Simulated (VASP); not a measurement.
# TaNiN2 (R-3m) in VASP: relaxation of cell and atoms with PBE+U

Aim: the relaxation of cell and atoms of TaNiN2 with PBE+U.

All numbers are computed with VASP 6.6.1; they aren't measurements. Logs are shortened: lines on timing, memory, paths and dates and some standing lists are left out, and cuts for length are marked.

## Step 1: The cell of the first run

It takes space group R-3m (No. 166, trigonal). Conventional cell: a = 3.081 Å, b = 3.081 Å, c = 17.133 Å, α = 90.00°, β = 90.00°, γ = 120.00°. Ta (site symmetry -3m) has 6 N at 1.96 Å within 2.6 Å. Ni (site symmetry -3m) has 2 N at 2.04 Å within 2.7 Å. Within 2.6 Å of N (site symmetry 3m) lie 3 Ta at 1.96 Å and 1 Ni at 2.04 Å and 3 N at 2.41 Å.

## Step 2: Relaxation of cell and atoms, PBE+U

Input file INCAR:

```
SYSTEM = TaNiN2
PREC = Accurate
ENCUT = 600
EDIFF = 1E-7
ISMEAR = -5
SIGMA = 0.1
LREAL = .FALSE.
LASPH = .TRUE.
NELM = 150
ALGO = Normal
ISIF = 3
LWAVE = .FALSE.
LCHARG = .FALSE.
LMAXMIX = 4
LDAU = .TRUE.
LDAUTYPE = 2
LDAUL = -1 2 -1
LDAUU = 0 5 0
LDAUJ = 0 0 0
LDAUPRINT = 1
GGA = PE
IBRION = 2
NSW = 60
EDIFFG = -0.01
```

Input file KPOINTS:

```
regular mesh
0
G
  7 7 7
  0 0 0
```

Input file POSCAR:

```
TaNiN2
1.0
    3.0811117000      0.0000000000      0.0000000000
   -1.5405563500      2.6683251200      0.0000000000
    0.0000000000     -1.7788807500      5.7109336900
Ta Ni N
1 1 2
Direct
    0.5000000000      0.0000000000      0.5000000000
    0.0000000000      0.0000000000      0.0000000000
    0.1190000000      0.2380000000      0.3570000000
    0.8810000000      0.7620000000      0.6430000000
```

Potentials or basis: VASP PAW PBE potentials, release 64 (Ta_pv, Ni, N).

Launch:

```
$ cat potpaw_PBE.64/Ta_pv/POTCAR potpaw_PBE.64/Ni/POTCAR potpaw_PBE.64/N/POTCAR > POTCAR
$ mpirun -np 1 vasp_std > vasp.out
```

OUTCAR:

```text
SYSTEM = TaNiN2
   PREC = Accurate
   ENCUT = 600
   EDIFF = 1E-7
   ISMEAR = -5
   LREAL = .FALSE.
   LASPH = .TRUE.
   NELM = 150
   ISIF = 3
   GGA = PE
   IBRION = 2
   NSW = 60
   EDIFFG = -0.01

 ion  position               nearest neighbor table
   1  0.500  0.000  0.500-   3 1.96   4 1.96   4 1.96   3 1.96   3 1.96   4 1.96
   2  0.000  0.000  0.000-   3 2.04   4 2.04
   3  0.119  0.238  0.357-   1 1.96   1 1.96   1 1.96   2 2.04
   4  0.881  0.762  0.643-   1 1.96   1 1.96   1 1.96   2 2.04

  LATTYP: Found a trigonal (rhomboedric) cell.
 ALAT       =     5.9815707608
 COS(alpha) =     0.8673352547

  Lattice vectors:

 A1 = (  -1.5405563500,   0.8894443700,   5.7109336900)
 A2 = (   0.0000000000,  -1.7788807500,   5.7109336900)
 A3 = (   1.5405553500,   0.8894443700,   5.7109336900)

Analysis of symmetry for initial positions (statically):
=====================================================================
 Subroutine PRICEL returns:
 Original cell was already a primitive cell.

 Routine SETGRP: Setting up the symmetry group for a
 trigonal (rhombohedral) supercell.

 Subroutine GETGRP returns: Found 12 space group operations
 (whereof 12 operations were pure point group operations)
 out of a pool of 12 trial point group operations.

The static configuration has the point symmetry D_3d.

Analysis of symmetry for dynamics (positions and initial velocities):
=====================================================================
 Subroutine PRICEL returns:
 Original cell was already a primitive cell.

 Routine SETGRP: Setting up the symmetry group for a
 trigonal (rhombohedral) supercell.

 Subroutine GETGRP returns: Found 12 space group operations
 (whereof 12 operations were pure point group operations)
 out of a pool of 12 trial point group operations.

The dynamic configuration has the point symmetry D_3d.

 Subroutine INISYM returns: Found 12 space group operations
 (whereof 12 operations are pure point group operations),
 and found     1 'primitive' translations

----------------------------------------------------------------------------------------

                                     Primitive cell

  volume of cell :      46.9519

  direct lattice vectors                    reciprocal lattice vectors
     3.081111700  0.000000000  0.000000000     0.324558178  0.187383523  0.058367504
    -1.540556350  2.668325120  0.000000000     0.000000000  0.374766925  0.116734969
     0.000000000 -1.778880750  5.710933690     0.000000000  0.000000000  0.175102716

  length of vectors
     3.081111700  3.081115514  5.981570056     0.379285330  0.392526816  0.175102716

  position of ions in fractional coordinates (direct lattice)
     0.500000000  0.000000000  0.500000000
     0.000000000  0.000000000  0.000000000
     0.119000000  0.238000000  0.357000000
     0.881000000  0.762000000  0.643000000

  ion indices of the primitive-cell ions
   primitive index   ion index
                 1           1
                 2           2
                 3           3
                 4           4

----------------------------------------------------------------------------------------

 KPOINTS: regular mesh

Automatic generation of k-mesh.
 Grid dimensions read from file:
 generate k-points for:    7    7    7

 Generating k-lattice:

  Cartesian coordinates                     Fractional coordinates (reciprocal lattice)
     0.046365454  0.026769075  0.008338215     0.142857143  0.000000000  0.000000000
     0.000000000  0.053538132  0.016676424     0.000000000  0.142857143  0.000000000
     0.000000000  0.000000000  0.025014674     0.000000000  0.000000000  0.142857143

  Length of vectors
     0.054183619  0.056075259  0.025014674

  Shift w.r.t. Gamma in fractional coordinates (k-lattice)
     0.000000000  0.000000000  0.000000000

 TETIRR: Found    486 inequivalent tetrahedra from     2058

 Subroutine IBZKPT returns following result:
 ===========================================

 Found     44 irreducible k-points:

 Following reciprocal coordinates:
            Coordinates               Weight
  0.000000  0.000000  0.000000      1.000000
  0.142857  0.000000  0.000000      6.000000
  0.285714  0.000000  0.000000      6.000000
  0.428571  0.000000  0.000000      6.000000
  0.000000  0.142857  0.000000      6.000000
  0.142857  0.142857  0.000000     12.000000
[... 16 lines left out ...]
  0.000000  0.142857  0.142857      6.000000
  0.142857  0.142857  0.142857     12.000000
 [... further k-points ...]
   k-points           NKPTS =     44   k-points in BZ     NKDIM =     44   number of bands    NBANDS=     19
   number of dos      NEDOS =    301   number of ions     NIONS =      4
   total plane-waves  NPLWV =  37632
   dimension x,y,z NGX =    28 NGY =   28 NGZ =   48
   dimension x,y,z NGXF=    56 NGYF=   56 NGZF=   96
   ions per type =               1   1   2
   NGX,Y,Z   is equivalent  to a cutoff of  15.11, 15.11, 13.34 a.u.
   NGXF,Y,Z  is equivalent  to a cutoff of  30.22, 30.22, 26.68 a.u.
 SYSTEM =  TaNiN2
   PREC   = accura    normal or accurate (medium, high low for compatibility)
   ISTART =      0    job   : 0-new  1-cont  2-samecut
   ICHARG =      2    charge: 1-file 2-atom 10-const
   ISPIN  =      1    spin polarized calculation?
   LNONCOLLINEAR =      F non collinear calculations
   LSORBIT =      F    spin-orbit coupling
   LASPH  =      T    aspherical Exc in radial PAW
   ENCUT  =  600.0 eV  44.10 Ry    6.64 a.u.   6.15  6.15 11.95*2*pi/ulx,y,z
   NELM   =    150;   NELMIN=  2; NELMDL= -5     # of ELM steps
   EDIFF  = 0.1E-06   stopping-criterion for ELM
   LREAL  =      F    real-space projection
   EDIFFG = -.1E-01   stopping-criterion for IOM
   NSW    =     60    number of steps for IOM
   IBRION =      2    ionic relax: 0-MD 1-quasi-New 2-CG
   NFREE  =      1    steps in history (QN), initial steepest desc. (CG)
   ISIF   =      3    stress and relaxation
   ISYM   =      2    0-nonsym 1-usesym 2-fastsym
   POTIM  = 0.5000    time-step for ionic-motion
   TEBEG  =    0.0;   TEEND  =   0.0 temperature during run
   PSTRESS=    0.0 pullay stress
   NELECT =      31.0000    total number of electrons
   NUPDOWN=      -1.0000    fix difference up-down
   EMIN   =  10.00;   EMAX   =-10.00  energy-range for DOS
   EFERMI =   0.00;   METHOD = LEGACY
   ISMEAR =    -5;   SIGMA  =   0.10  broadening in eV -4-tet -1-fermi 0-gaus
   EFERMI_NEDOS =   21; number of points for ismear=-14 and -15
   IALGO  =     38    algorithm
   IMIX   =      4    mixing-type and parameters
     AMIX     =   0.40;   BMIX     =  1.00
     AMIX_MAG =   1.60;   BMIX_MAG =  1.00
  volume/ion in A,a.u.               =      11.74        79.21
  Fermi-wavevector in a.u.,A,eV,Ry     =   1.425534  2.693869 27.649047  2.032148
  Thomas-Fermi vector in A             =   2.545908
   LORBIT       =      0    0 simple, 1 ext, 2 COOP (PROOUT), +10 PAW based schemes
 LDA+U is selected, type is set to LDAUTYPE =  2
   angular momentum for each species LDAUL =    -1    2   -1
   U (eV)           for each species LDAUU =   0.0  5.0  0.0
   J (eV)           for each species LDAUJ =   0.0  0.0  0.0
   GGA     = PE    functional components
   LHFCALC =     F    Hartree Fock is set to
   AEXX    =    0.0000 exact exchange contribution
   IVDW    =     0    specifies the selected vdW correction
   LEPSILON=     F    determine dielectric tensor
   LRPA    =     F    only Hartree local field effects (RPA)
 conjugate gradient relaxation of ions
 non-spin polarized calculation
 Fermi weights with tetrahedron method with Bloechl corrections
  energy-cutoff  :      600.00
  volume of cell :       46.95
 maximum number of plane-waves:      1579
 NGX is ok and might be reduce to    28
   NGX = 13   NGY = 13   NGZ = 23

--------------------------------------- Ionic step        1  -------------------------------------------

 number of electron      30.9999998 magnetization

 Free energy of the ion-electron system (eV)
  ---------------------------------------------------
  ext. energy  EPLUGINS =         0.00000000
  ---------------------------------------------------
  free energy    TOTEN  =       -30.84298943 eV

  energy without entropy =      -30.84298943  energy(sigma->0) =      -30.84298943

------------------------ aborting loop because EDIFF is reached ----------------------------------------

  FORCE on cell =-STRESS in cart. coord.  units (eV):
  Direction    XX          YY          ZZ          XY          YZ          ZX
  --------------------------------------------------------------------------------------
  -------------------------------------------------------------------------------------
  Total       14.1067475     14.1067910      4.9397044     -0.0000026      0.0000023     -0.0000003
  in kB      481.3757060    481.3771911    168.5614433     -0.0000902      0.0000786     -0.0000098
  external PRESSURE =     377.1047801 kB  Pullay stress =       0.0000000 kB
[... 25 lines left out ...]
--------------------------------------- Ionic step        2  -------------------------------------------

 number of electron      30.9999995 magnetization

 E-fermi :   2.4873     XC(G=0):  -9.9586

 val. band max:        2.6233164555   @ k =   0.0000   0.0000   0.2857
 cond. band min:       2.5330763039   @ k =   0.1429   0.2857   0.0000
 fundamental gap:     -0.0902401516
 Fermi energy:         2.4873024031

 k-point     1 :       0.0000    0.0000    0.0000
  band No.  band energies     occupation
      1     -33.6507      2.00000
      2     -33.5731      2.00000
      3     -33.5731      2.00000
      4     -11.6967      2.00000
      5     -10.2939      2.00000
      6      -3.3441      2.00000
[... 588 lines left out ...]
  FREE ENERGIE OF THE ION-ELECTRON SYSTEM (eV)
  ---------------------------------------------------
  free  energy   TOTEN  =       -32.6057110692 eV

  energy  without entropy=      -32.6057110692  energy(sigma->0) =      -32.60571107

[... ionic steps 4 to 11 ...]

--------------------------------------- Ionic step       12  -------------------------------------------

 number of electron      31.0000003 magnetization

------------------------ aborting loop because EDIFF is reached ----------------------------------------
[... 65 lines left out ...]
  FREE ENERGIE OF THE ION-ELECTRON SYSTEM (eV)
  ---------------------------------------------------
  free  energy   TOTEN  =       -32.9409962242 eV

  energy  without entropy=      -32.9409962242  energy(sigma->0) =      -32.94099622

atom =   2  type =  2  l = 2

 onsite density matrix

spin component  1

  0.9266 -0.0000  0.0000  0.0012 -0.0000
 -0.0000  0.9585  0.0000 -0.0000  0.0012
  0.0000  0.0000  0.5415 -0.0000  0.0000
  0.0012 -0.0000 -0.0000  0.9585 -0.0000
 -0.0000  0.0012  0.0000 -0.0000  0.9266

spin component  2

  0.9266 -0.0000  0.0000  0.0012 -0.0000
 -0.0000  0.9585  0.0000 -0.0000  0.0012
  0.0000  0.0000  0.5415 -0.0000  0.0000
  0.0012 -0.0000 -0.0000  0.9585 -0.0000
 -0.0000  0.0012  0.0000 -0.0000  0.9266

 occupancies and eigenvectors

  o =  0.5415  v = -0.0000 -0.0000  1.0000  0.0000 -0.0000  0.0000  0.0000  0.0000  0.0000  0.0000      0.0000  0.0000  0.0000  0.0000  0.0000  0.0000  0.0000  0.0000  0.0000  0.0000
  o =  0.5415  v =  0.0000  0.0000  0.0000  0.0000  0.0000 -0.0000 -0.0000  1.0000  0.0000 -0.0000      0.0000  0.0000  0.0000  0.0000  0.0000  0.0000  0.0000  0.0000  0.0000  0.0000
  o =  0.9266  v =  0.9978  0.0021  0.0000 -0.0372 -0.0552  0.0000  0.0000  0.0000  0.0000  0.0000      0.0000  0.0000  0.0000  0.0000  0.0000  0.0000  0.0000  0.0000  0.0000  0.0000
  o =  0.9266  v =  0.0000  0.0000  0.0000  0.0000  0.0000  0.9978  0.0021  0.0000 -0.0372 -0.0552      0.0000  0.0000  0.0000  0.0000  0.0000  0.0000  0.0000  0.0000  0.0000  0.0000
  o =  0.9266  v =  0.0000  0.0000  0.0000  0.0000  0.0000 -0.0552  0.0372 -0.0000  0.0021 -0.9978      0.0000  0.0000  0.0000  0.0000  0.0000  0.0000  0.0000  0.0000  0.0000  0.0000
  o =  0.9266  v = -0.0552  0.0372 -0.0000  0.0021 -0.9978  0.0000  0.0000  0.0000  0.0000  0.0000      0.0000  0.0000  0.0000  0.0000  0.0000  0.0000  0.0000  0.0000  0.0000  0.0000
  o =  0.9585  v =  0.0372  0.0632  0.0000  0.9973  0.0024  0.0000  0.0000  0.0000  0.0000  0.0000      0.0000  0.0000  0.0000  0.0000  0.0000  0.0000  0.0000  0.0000  0.0000  0.0000
  o =  0.9585  v =  0.0000  0.0000  0.0000  0.0000  0.0000  0.0372  0.0632  0.0000  0.9973  0.0024      0.0000  0.0000  0.0000  0.0000  0.0000  0.0000  0.0000  0.0000  0.0000  0.0000
  o =  0.9585  v =  0.0000  0.0000  0.0000  0.0000  0.0000  0.0024 -0.9973 -0.0000  0.0632 -0.0372      0.0000  0.0000  0.0000  0.0000  0.0000  0.0000  0.0000  0.0000  0.0000  0.0000
  o =  0.9585  v =  0.0024 -0.9973 -0.0000  0.0632 -0.0372  0.0000  0.0000  0.0000  0.0000  0.0000      0.0000  0.0000  0.0000  0.0000  0.0000  0.0000  0.0000  0.0000  0.0000  0.0000

--------------------------------------- Ionic step       14  -------------------------------------------

 number of electron      31.0000003 magnetization

 Free energy of the ion-electron system (eV)
  ---------------------------------------------------
  ext. energy  EPLUGINS =         0.00000000
  ---------------------------------------------------
  free energy    TOTEN  =       -32.94105912 eV

  energy without entropy =      -32.94105912  energy(sigma->0) =      -32.94105912

 E-fermi :   5.1078     XC(G=0): -11.5540

 val. band max:        5.2419484791   @ k =   0.0000   0.0000   0.4286
 cond. band min:       5.0717647403   @ k =   0.0000   0.4286   0.0000
 fundamental gap:     -0.1701837388
 Fermi energy:         5.1078248364

 k-point     1 :       0.0000    0.0000    0.0000
  band No.  band energies     occupation
      1     -30.1790      2.00000
      2     -29.8643      2.00000
      3     -29.8643      2.00000
      4     -10.9849      2.00000
      5      -8.2464      2.00000
      6      -2.1497      2.00000
[... 550 lines left out ...]
  FREE ENERGIE OF THE ION-ELECTRON SYSTEM (eV)
  ---------------------------------------------------
  free  energy   TOTEN  =       -32.9410591214 eV

  energy  without entropy=      -32.9410591214  energy(sigma->0) =      -32.94105912

 reached required accuracy - stopping structural energy minimisation
```

Wall time 10 min (1 thread of Intel Xeon Platinum 8488C (Sapphire Rapids), shared host); peak memory 0.22 GiB.

What came out:

- Free energy: -32.9411 eV
- Relaxed volume: 12.33 Å³/atom
- Relaxed cell: a = 3.126 Å, b = 3.126 Å, c = 6.101 Å, α = 104.84°, β = 90.00°, γ = 120.00°
- Space group after relaxing (to 0.05 Å): R-3m (No. 166)
- Energy gained by relaxing: 524.5 meV/atom
- Ionic steps: 14
- Pressure after relaxing: 0.0 GPa

Step by step:
```
step  energy change (eV)  largest force (eV/Å)  pressure (GPa)  volume (Å³)
   1              0.0000                7.9301           37.71        46.95
   2              1.7085                4.3197          -31.52        68.12
   3             -1.7627                1.1286          -12.82        54.12
   4             -1.7791                1.5309          -10.37        53.51
   5             -1.7801                1.7017           -9.30        53.27
   6             -2.0558                0.0971            1.47        49.26
   7             -2.0567                0.0402            0.66        49.49
   8             -2.0976                0.0653            0.34        49.29
   9             -2.0978                0.0644            0.32        49.27
  10             -2.0978                0.0647            0.32        49.28
  11             -2.0979                0.0431           -0.51        49.43
  12             -2.0980                0.0020           -0.19        49.37
  13             -2.0980                0.0132           -0.07        49.35
  14             -2.0981                0.0009           -0.01        49.33
```

Final structure:
```xyz
4
Lattice="3.1262 0.0000 0.0000 -1.5631 2.7074 0.0000 0.0000 -1.8049 5.8280" Properties=species:S:1:pos:R:3 pbc="T T T"
Ta    1.5631   -0.9025    2.9140
Ni    0.0000    0.0000    0.0000
N     0.0000    0.0000    1.8396
N     1.5631    0.9025    3.9884
```

Levels at points of the mesh, in eV from the Fermi level:
```csv
k point,band 13,band 14,band 15,band 16,band 17,band 18,band 19
"(0.00, 0.00, 0.00)",-1.53,-1.53,-0.81,-0.81,1.46,1.46,2.11
```

Eigenvalues of the final occupation matrices:
```tsv
site	spin	trace	eigenvalues
site 2 d	1	4.31	0.54 0.93 0.93 0.96 0.96
site 2 d	2	4.31	0.54 0.93 0.93 0.96 0.96
```

Caveat: the electronic state changed during the relaxation; spin-orbit coupling is left out, which moves the levels of the heavy elements; the run has no spin polarisation; U without spin polarisation on a metal has little footing; tetrahedron occupations give inexact forces and stress in metals.
